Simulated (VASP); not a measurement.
# TaN (P-62m) in VASP: a series of runs, part 2 of 2

VASP 6.6.1. Earlier steps stand in the parts before.

## (3) Single point, PBEsol (uniaxial strain along c: +1.0 %, then relaxed in part)

INCAR reads:

```
PREC = Accurate
ENCUT = 520
EDIFF = 1E-6
ISMEAR = 0
SIGMA = 0.1
LREAL = False
LASPH = True
NELM = 60
ALGO = Normal
ISIF = 2
LWAVE = False
LCHARG = False
GGA = PS
NBANDS = 33
```

KPOINTS reads:

```
regular mesh
0
Gamma
  12 12 12
```

POSCAR reads:

```
TaN
1.0
    5.1669953948      0.0000000000      0.0000000000
   -2.5834976974      4.4747492731      0.0000000000
    0.0000000000      0.0000000000      2.9249572503
Ta N
3 3
Direct
    0.3333333390      0.6666666609      0.5000000000
    0.6666666609      0.3333333390      0.5000000000
   -0.0000000004     -0.0000000004      0.0000000000
    0.3937963051     -0.0000000028      0.0000000000
    0.6062036982      0.6062036982      0.0000000000
   -0.0000000028      0.3937963051      0.0000000000
```

Potentials or basis: VASP PAW PBE potentials, release 64 (Ta_pv, N).

Started as:

```bash
> cat potpaw_PBE.64/Ta_pv/POTCAR potpaw_PBE.64/N/POTCAR > POTCAR
> mpirun -np 1 vasp_std > vasp.out
```

OUTCAR:

```text
PREC = Accurate
   ENCUT = 520
   EDIFF = 1E-6
   ISMEAR = 0
   LREAL = False
   LASPH = True
   NELM = 60
   ISIF = 2
   GGA = PS

 ion  position               nearest neighbor table
   1  0.333  0.667  0.500-   5 2.16   5 2.16   6 2.16   6 2.16   4 2.16   4 2.16   2 2.98   2 2.98
                             2 2.98   3 3.32   3 3.32   3 3.32   3 3.32   3 3.32   3 3.32
   2  0.667  0.333  0.500-   5 2.16   5 2.16   4 2.16   4 2.16   6 2.16   6 2.16   1 2.98   1 2.98
                             1 2.98   3 3.32   3 3.32   3 3.32   3 3.32   3 3.32   3 3.32
   3  1.000  1.000  0.000-   5 2.03   6 2.03   4 2.03   2 3.32   2 3.32   1 3.32   1 3.32   1 3.32
                             1 3.32   2 3.32   2 3.32   2 3.32   1 3.32   1 3.32   2 3.32
   4  0.394  1.000  0.000-   3 2.03   2 2.16   2 2.16   1 2.16   1 2.16
   5  0.606  0.606  0.000-   3 2.03   2 2.16   2 2.16   1 2.16   1 2.16
   6  1.000  0.394  0.000-   3 2.03   1 2.16   1 2.16   2 2.16   2 2.16

  LATTYP: Found a hexagonal cell.
 ALAT       =     5.1669953948
 C/A-ratio  =     0.5660847411

  Lattice vectors:

 A1 = (   5.1669953948,   0.0000000000,   0.0000000000)
 A2 = (  -2.5834976974,   4.4747492731,   0.0000000000)
 A3 = (   0.0000000000,   0.0000000000,   2.9249572503)

Analysis of symmetry for initial positions (statically):
=====================================================================
 Subroutine PRICEL returns:
 Original cell was already a primitive cell.

 Routine SETGRP: Setting up the symmetry group for a
 hexagonal supercell.

 Subroutine GETGRP returns: Found 12 space group operations
 (whereof 12 operations were pure point group operations)
 out of a pool of 24 trial point group operations.

The static configuration has the point symmetry D_3h.

Analysis of symmetry for dynamics (positions and initial velocities):
=====================================================================
 Subroutine PRICEL returns:
 Original cell was already a primitive cell.

 Routine SETGRP: Setting up the symmetry group for a
 hexagonal supercell.
[... 136 lines left out ...]
  Thomas-Fermi vector in A             =   2.576779
   LORBIT       =      0    0 simple, 1 ext, 2 COOP (PROOUT), +10 PAW based schemes
   GGA     = PS    functional components
   LHFCALC =     F    Hartree Fock is set to
   AEXX    =    0.0000 exact exchange contribution
   IVDW    =     0    specifies the selected vdW correction
   LEPSILON=     F    determine dielectric tensor
   LRPA    =     F    only Hartree local field effects (RPA)
 non-spin polarized calculation
 Gauss-broadening in eV      SIGMA  =   0.10
  energy-cutoff  :      520.00
  volume of cell :       67.63
 maximum number of plane-waves:      1846
 NGX is ok and might be reduce to    40

 number of electron      48.0000004 magnetization

 Free energy of the ion-electron system (eV)
  ---------------------------------------------------
  ext. energy  EPLUGINS =         0.00000000
  ---------------------------------------------------
  free energy    TOTEN  =       -71.43978421 eV

  energy without entropy =      -71.43774563  energy(sigma->0) =      -71.43876492

 E-fermi :   8.3074     XC(G=0): -13.1974

 val. band max:        8.3015436535   @ k =   0.2500   0.0000   0.1667
 cond. band min:       8.3619842760   @ k =   0.0000   0.0000   0.3333
 fundamental gap:      0.0604406226
 Fermi energy:         8.3074289153

 k-point     1 :       0.0000    0.0000    0.0000
  band No.  band energies     occupation
      1     -27.9348      2.00000
      2     -27.9348      2.00000
      3     -27.5698      2.00000
      4     -27.5698      2.00000
      5     -27.4126      2.00000
      6     -27.2969      2.00000
[... 853 lines left out ...]
     32      11.9424      0.00000
     33      12.1429      0.00000

 [... further k-points ...]

------------------------ aborting loop because EDIFF is reached ----------------------------------------

  FORCE on cell =-STRESS in cart. coord.  units (eV):
  Direction    XX          YY          ZZ          XY          YZ          ZX
  --------------------------------------------------------------------------------------
  -------------------------------------------------------------------------------------
  Total        0.3778648      0.3778648     -2.1659904      0.0000000      0.0000000      0.0000000
  in kB        8.9520144      8.9520144    -51.3145843      0.0000000      0.0000000      0.0000000
  external PRESSURE =     -11.1368518 kB  Pullay stress =       0.0000000 kB

 VOLUME and BASIS-vectors are now :
 -----------------------------------------------------------------------------
  energy-cutoff  :      520.00
  volume of cell :       67.63
      direct lattice vectors                 reciprocal lattice vectors
     5.166995395  0.000000000  0.000000000     0.193536073  0.111738104  0.000000000
    -2.583497697  4.474749273  0.000000000     0.000000000  0.223476208  0.000000000
     0.000000000  0.000000000  2.924957250     0.000000000  0.000000000  0.341885339

 POSITION                                       TOTAL-FORCE (eV/Angst)
 -----------------------------------------------------------------------------------
      0.00000      2.98317      1.46248        -0.000000     -0.000000      0.000000
      2.58350      1.49158      1.46248        -0.000000     -0.000000      0.000000
      2.58350      4.47475      0.00000        -0.000000     -0.000000      0.000000
     -0.54875      4.47475      0.00000         0.010939     -0.000000     -0.000000
      1.56613      2.71261      0.00000        -0.005470     -0.009474      0.000000
      4.14962      1.76214      0.00000        -0.005470      0.009474     -0.000000
 -----------------------------------------------------------------------------------
    total drift:                               -0.000003     -0.000006      0.000000

  FREE ENERGIE OF THE ION-ELECTRON SYSTEM (eV)
  ---------------------------------------------------
  free  energy   TOTEN  =       -71.4397842122 eV

  energy  without entropy=      -71.4377456317  energy(sigma->0) =      -71.43876492
```

OSZICAR:

```text
N       E                     dE             d eps       ncg     rms          rms(c)
DAV:   1     0.443975768533E+03    0.44398E+03   -0.25969E+04  8794   0.153E+03
DAV:   2    -0.510628653924E+02   -0.49504E+03   -0.47135E+03 10076   0.451E+02
DAV:   3    -0.800811689757E+02   -0.29018E+02   -0.28524E+02 10681   0.105E+02
DAV:   4    -0.806605413260E+02   -0.57937E+00   -0.57594E+00 11002   0.146E+01
DAV:   5    -0.806735379417E+02   -0.12997E-01   -0.12981E-01 11202   0.176E+00    0.443E+01
DAV:   6    -0.717493590769E+02    0.89242E+01   -0.44043E+01 11248   0.358E+01    0.188E+01
DAV:   7    -0.715277475268E+02    0.22161E+00   -0.21643E+00 10809   0.799E+00    0.108E+01
DAV:   8    -0.714561518586E+02    0.71596E-01   -0.37722E-01 10822   0.368E+00    0.987E-01
DAV:   9    -0.714407747952E+02    0.15377E-01   -0.40260E-02 11190   0.148E+00    0.364E-01
DAV:  10    -0.714400589506E+02    0.71584E-03   -0.11818E-02 10622   0.549E-01    0.197E-01
DAV:  11    -0.714398220524E+02    0.23690E-03   -0.23219E-03 11069   0.294E-01    0.452E-02
DAV:  12    -0.714397840895E+02    0.37963E-04   -0.20368E-04 10811   0.843E-02    0.162E-02
DAV:  13    -0.714397841685E+02   -0.78923E-07   -0.13272E-05  9818   0.209E-02    0.463E-03
DAV:  14    -0.714397842122E+02   -0.43709E-07   -0.68950E-07  6146   0.658E-03
   1 F= -.71439784E+02 E0= -.71438765E+02  d E =-.203858E-02
```

It took 97 s on 1 thread of Intel Xeon 6975P-C (Granite Rapids), shared host; peak memory 0.36 GiB.

Results:

* Free energy: -71.4398 eV
* Pressure: -1.1 GPa
* Largest force: 0.011 eV/Å
* Band gap on the k mesh: zero (bands 24 and 25 overlap by 3.13 eV)

Forces on the atoms (eV/Å):
```
Ta   0.000  0.000  0.000
Ta   0.000  0.000  0.000
Ta   0.000  0.000  0.000
N    0.011  0.000  0.000
N   -0.005 -0.009  0.000
N   -0.005  0.009  0.000
```

Stress tensor (GPa, compression positive):
```
 0.90  0.00  0.00
 0.00  0.90  0.00
 0.00  0.00 -5.13
```

Caveat: the cell differs from its parent crystal (uniaxial strain along c: +1.0 %, then relaxed in part); the stress differs along the axes, from -5 to 1 GPa; the PAW data sets were made with another functional, which shifts forces and pressure a little; spin-orbit coupling is left out, which moves the levels of the heavy elements.

## (4) Single point, PBEsol (uniaxial strain along c: +1.0 %)

INCAR reads:

```
ALGO = Normal
EDIFF = 1E-7
ENCUT = 520
GGA = PS
ISIF = 2
ISMEAR = 0
LASPH = True
LCHARG = False
LREAL = False
LWAVE = False
NBANDS = 33
NELM = 100
PREC = Accurate
SIGMA = 0.1
```

KPOINTS reads:

```
k-points
0
Gamma
  12 12 12
```

POSCAR reads:

```
TaN
1.0
    5.1659735673      0.0000000000      0.0000000000
   -2.5829867836      4.4738643445      0.0000000000
    0.0000000000      0.0000000000      2.9249572503
Ta N
3 3
Direct
    0.3333333333      0.6666666667      0.5000000000
    0.6666666667      0.3333333333      0.5000000000
    0.0000000000      0.0000000000      0.0000000000
    0.3933709401      0.0000000000      0.0000000000
    0.6066290599      0.6066290599      0.0000000000
    0.0000000000      0.3933709401      0.0000000000
```

Potentials or basis: VASP PAW PBE potentials, release 64 (Ta_pv, N).

Started as:

```bash
> cat potpaw_PBE.64/Ta_pv/POTCAR potpaw_PBE.64/N/POTCAR > POTCAR
> mpirun -np 1 vasp_std > vasp.out
```

OUTCAR:

```text
EDIFF = 1E-7
   ENCUT = 520
   GGA = PS
   ISIF = 2
   ISMEAR = 0
   LASPH = True
   LREAL = False
   NELM = 100
   PREC = Accurate

 ion  position               nearest neighbor table
   1  0.333  0.667  0.500-   4 2.16   4 2.16   6 2.16   6 2.16   5 2.16   5 2.16   2 2.98   2 2.98
                             2 2.98   3 3.32   3 3.32   3 3.32   3 3.32   3 3.32   3 3.32
   2  0.667  0.333  0.500-   6 2.16   6 2.16   4 2.16   4 2.16   5 2.16   5 2.16   1 2.98   1 2.98
                             1 2.98   3 3.32   3 3.32   3 3.32   3 3.32   3 3.32   3 3.32
   3  0.000  0.000  0.000-   6 2.03   5 2.03   4 2.03   2 3.32   1 3.32   1 3.32   2 3.32   1 3.32
                             1 3.32   2 3.32   2 3.32   2 3.32   2 3.32   1 3.32   1 3.32
   4  0.393  0.000  0.000-   3 2.03   1 2.16   1 2.16   2 2.16   2 2.16
   5  0.607  0.607  0.000-   3 2.03   2 2.16   2 2.16   1 2.16   1 2.16
   6  0.000  0.393  0.000-   3 2.03   2 2.16   2 2.16   1 2.16   1 2.16

  LATTYP: Found a hexagonal cell.
 ALAT       =     5.1659735673
 C/A-ratio  =     0.5661967124

  Lattice vectors:

 A1 = (   5.1659735673,   0.0000000000,   0.0000000000)
 A2 = (  -2.5829867836,   4.4738643445,   0.0000000000)
 A3 = (   0.0000000000,   0.0000000000,   2.9249572503)
[... 188 lines left out ...]
 fundamental gap:      0.0619553658
 Fermi energy:         8.3121645529

 k-point     1 :       0.0000    0.0000    0.0000
  band No.  band energies     occupation
      1     -27.9296      2.00000
      2     -27.9296      2.00000
      3     -27.5644      2.00000
      4     -27.5644      2.00000
      5     -27.4076      2.00000
      6     -27.2918      2.00000
[... 853 lines left out ...]
     32      11.9492      0.00000
     33      12.1558      0.00000

 [... further k-points ...]

------------------------ aborting loop because EDIFF is reached ----------------------------------------

  FORCE on cell =-STRESS in cart. coord.  units (eV):
  Direction    XX          YY          ZZ          XY          YZ          ZX
  --------------------------------------------------------------------------------------
  -------------------------------------------------------------------------------------
  Total        0.4962236      0.4962236     -2.1424710      0.0000000      0.0000000      0.0000000
  in kB       11.7607074     11.7607074    -50.7774657      0.0000000      0.0000000      0.0000000
  external PRESSURE =      -9.0853503 kB  Pullay stress =       0.0000000 kB

 VOLUME and BASIS-vectors are now :
 -----------------------------------------------------------------------------
  energy-cutoff  :      520.00
  volume of cell :       67.60
      direct lattice vectors                 reciprocal lattice vectors
     5.165973567  0.000000000  0.000000000     0.193574355  0.111760206  0.000000000
    -2.582986784  4.473864344  0.000000000     0.000000000  0.223520412  0.000000000
     0.000000000  0.000000000  2.924957250     0.000000000  0.000000000  0.341885339

 POSITION                                       TOTAL-FORCE (eV/Angst)
 -----------------------------------------------------------------------------------
     -0.00000      2.98258      1.46248        -0.000000      0.000000      0.000000
      2.58299      1.49129      1.46248        -0.000000      0.000000      0.000000
      0.00000      0.00000      0.00000        -0.000000      0.000000      0.000000
      2.03214      0.00000      0.00000         0.058644      0.000000      0.000000
      1.56691      2.71398      0.00000        -0.029322     -0.050788      0.000000
     -1.01607      1.75989      0.00000        -0.029322      0.050788      0.000000
 -----------------------------------------------------------------------------------
    total drift:                               -0.000002     -0.000003      0.000000

  FREE ENERGIE OF THE ION-ELECTRON SYSTEM (eV)
  ---------------------------------------------------
  free  energy   TOTEN  =       -71.4393611950 eV

  energy  without entropy=      -71.4373330211  energy(sigma->0) =      -71.43834711
```

stdout:

```text
POSCAR found type information on POSCAR TaN
 POSCAR found :  2 types and       6 ions
 scaLAPACK will be used
 -----------------------------------------------------------------------------
|                                                                             |
|                                                                             |
|     You enforced a specific xc type in the INCAR file but a different       |
|     I HOPE YOU KNOW WHAT YOU ARE DOING!                                     |
|                                                                             |
 -----------------------------------------------------------------------------

 LDA part: xc-table for (Slater+PW92), standard interpolation
 POSCAR, INCAR and KPOINTS ok, starting setup
 FFT: planning ... GRIDC
 FFT: planning ... GRID_SOFT
 FFT: planning ... GRID
 WAVECAR not read
 entering main loop
```

Wall time 2 min (1 thread of Intel Xeon 6975P-C (Granite Rapids), shared host); peak memory 0.35 GiB.

What came out:

```
Free energy            : -71.4394 eV
Pressure               : -0.9 GPa
Largest force          : 0.059 eV/Å
Band gap on the k mesh : zero (bands 24 and 25 overlap by 3.13 eV)
```

Forces on the atoms (eV/Å):
```
Ta   0.000  0.000  0.000
Ta   0.000  0.000  0.000
Ta   0.000  0.000  0.000
N    0.059  0.000  0.000
N   -0.029 -0.051  0.000
N   -0.029  0.051  0.000
```

Caveat: the cell differs from its parent crystal (uniaxial strain along c: +1.0 %); the stress differs along the axes, from -5 to 1 GPa; the PAW data sets were made with another functional, which shifts forces and pressure a little; spin-orbit coupling is left out, which moves the levels of the heavy elements.

## (5) Single point, PBEsol (strain along c alone, the other axes held: +1.0 %, then relaxed in part)

INCAR reads:

```
PREC = Accurate ; ENCUT = 520
EDIFF = 1E-6 ; ISMEAR = 0
SIGMA = 0.1 ; LREAL = False
LASPH = True ; NELM = 100
ALGO = Normal ; ISIF = 2
LWAVE = False ; LCHARG = True
GGA = PS ; LELF = True
LVHAR = True ; NBANDS = 33
```

KPOINTS reads:

```
regular mesh
0
Gamma
  12 12 12
```

POSCAR reads:

```
TaN
1.0
    5.1789208687      0.0000000000      0.0000000000
   -2.5894604343      4.4850770365      0.0000000000
    0.0000000000      0.0000000000      2.9249572512
Ta N
3 3
Direct
    0.3333333333      0.6666666667      0.5000000000
    0.6666666667      0.3333333333      0.5000000000
    0.0000000000      0.0000000000      0.0000000000
    0.3934575981      0.0000000000      0.0000000000
    0.6065424019      0.6065424019      0.0000000000
    0.0000000000      0.3934575981      0.0000000000
```

Started as:

```bash
> cat potpaw_PBE.64/Ta_pv/POTCAR potpaw_PBE.64/N/POTCAR > POTCAR
> mpirun -np 1 vasp_std > vasp.out
```

It took 2.6 min on 1 thread of AMD EPYC 9R45 (Zen 5), shared host; peak memory 0.32 GiB.

It converged, with:

* Free energy: -71.4400 eV
* Pressure: -2.6 GPa
* Largest force: 0.013 eV/Å
* Band gap on the k mesh: zero (bands 24 and 25 overlap by 3.15 eV)

Forces in eV/Å, atoms in the order of the input:
```
Ta   0.000  0.000  0.000
Ta   0.000  0.000  0.000
Ta   0.000  0.000  0.000
N    0.013  0.000  0.000
N   -0.006 -0.011  0.000
N   -0.006  0.011  0.000
```

Stress tensor (GPa, compression positive):
```
-0.87  0.00  0.00
 0.00 -0.87  0.00
 0.00  0.00 -5.93
```

Levels at points of the mesh, in eV from the Fermi level:
```tsv
k point	band 22	band 23	band 24	band 25	band 26	band 27
(0.00, 0.00, 0.00)	-3.43	-1.93	-0.96	-0.96	0.42	0.42
(0.50, 0.00, 0.00)	-3.90	-2.88	-2.68	1.09	1.68	1.85
(0.00, 0.00, 0.50)	-2.96	-2.96	1.82	1.89	1.89	2.15
(0.50, 0.00, 0.50)	-3.34	-2.07	-0.99	0.44	1.30	3.20
```

Caveat: the cell differs from its parent crystal (strain along c alone, the other axes held: +1.0 %, then relaxed in part); the stress differs along the axes, from -6 to -1 GPa; the PAW data sets were made with another functional, which shifts forces and pressure a little; spin-orbit coupling is left out, which moves the levels of the heavy elements.

## (6) Overview

| cell | gap on the mesh (eV) | pressure (GPa) | largest force (eV/Å) |
| --- | --- | --- | --- |
| a = 5.179, b = 5.179, c = 2.896 Å, angles 90.0, 90.0, 120.0°, 6 atoms, atomic positions A | none | 0.9 | 0.01 |
| a = 5.167, b = 5.167, c = 2.925 Å, angles 90.0, 90.0, 120.0°, 6 atoms, atomic positions B | none | -1.1 | 0.01 |
| a = 5.166, b = 5.166, c = 2.925 Å, angles 90.0, 90.0, 120.0°, 6 atoms, atomic positions A | none | -0.9 | 0.06 |
| a = 5.179, b = 5.179, c = 2.925 Å, angles 90.0, 90.0, 120.0°, 6 atoms, atomic positions C | none | -2.6 | 0.01 |

Alike in all rows: task single point; level PBEsol; potentials or basis VASP PAW PBE potentials, release 64 (Ta_pv, N); no spin polarisation; k mesh 12 × 12 × 12; cutoff (eV) 520; smearing gaussian 0.1 eV.

Caveats: the PAW data sets were made with another functional, which shifts forces and pressure a little; spin-orbit coupling is left out, which moves the levels of the heavy elements; the stress differs along the axes, from -5 to 1 GPa (at least some runs); the stress differs along the axes, from -6 to -1 GPa (at least some runs).

Absolute energies hang on the potentials; compare differences alone.

The gap in the log of VASP goes by the Fermi energy; the results here count the filled bands.